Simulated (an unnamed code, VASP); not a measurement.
**Two plane-wave programs on In**

File POSCAR:

```
In
1.0
   -1.9062914181      1.9062914181      1.9062914181
    1.9062914181     -1.9062914181      1.9062914181
    1.9062914181      1.9062914181     -1.9062914181
In
1
Direct
    0.0000000000      0.0000000000      0.0000000000
```

File INCAR.step1:

```
  ALGO = Normal
  EDIFF = 1E-5
  ENCUT = 520
  GGA = PE
  ISIF = 2
  ISMEAR = 0
  LASPH = True
  LCHARG = False
  LREAL = False
  LWAVE = True
  NBANDS = 12
  NELM = 80
  PREC = Accurate
  SIGMA = 0.05
```

Contents of INCAR.step2:

```
  ALGO = Normal
  EDIFF = 1E-7
  ENCUT = 520
  GGA = PE
  HFSCREEN = 0.2079
  ISIF = 2
  ISMEAR = 0
  ISTART = 1
  LASPH = True
  LCHARG = False
  LHFCALC = True
  LREAL = False
  LWAVE = False
  NBANDS = 12
  NELM = 80
  PREC = Accurate
  PRECFOCK = Normal
  SIGMA = 0.05
```

Contents of KPOINTS:

```
k-points
0
Gamma
  8 8 8
```

Input for the unnamed code:

```yaml
crystal:
  lattice:
    - [-1.9062914181, 1.9062914181, 1.9062914181]
    - [1.9062914181, -1.9062914181, 1.9062914181]
    - [1.9062914181, 1.9062914181, -1.9062914181]
  atoms:
    - { symbol: In, position: [0.0, 0.0, 0.0] }
basis:
  ecutwfc: 420
  ecutrho_ratio: 4
kpoints:
  mp_grid: { grid: [8, 8, 8] }
hamiltonian:
  xc: hse06
scf:
  occupations: { method: gaussian, width: 0.05 }
output:
  forces: true
  stress: true
  eigenvalues: true
```

Alike in both runs: task single point; functional HSE06; k mesh 8 × 8 × 8; occupations gaussian, width 0.05 eV; no spin polarisation.

```csv
,VASP,unnamed code
version,VASP 6.6.1,unnamed code
potentials or method,"VASP PAW PBE potentials, release 64 (In_d)","scalar-relativistic, plane waves, PAW"
plane-wave cutoff (eV),520,420
valence electrons in the cell,13,13
```

|  | VASP | unnamed code | unnamed code less VASP |
| --- | --- | --- | --- |
| gap on the k mesh at the Fermi level (eV) | none | none | - |
| pressure (GPa) | -0.8 | -0.8 | +0.03 |

A gap of «none» marks a metal or a gap that the smearing closes. The unnamed code's warnings: filled band counts differ across k points, stress exchange threshold loose, stress scf threshold loose.
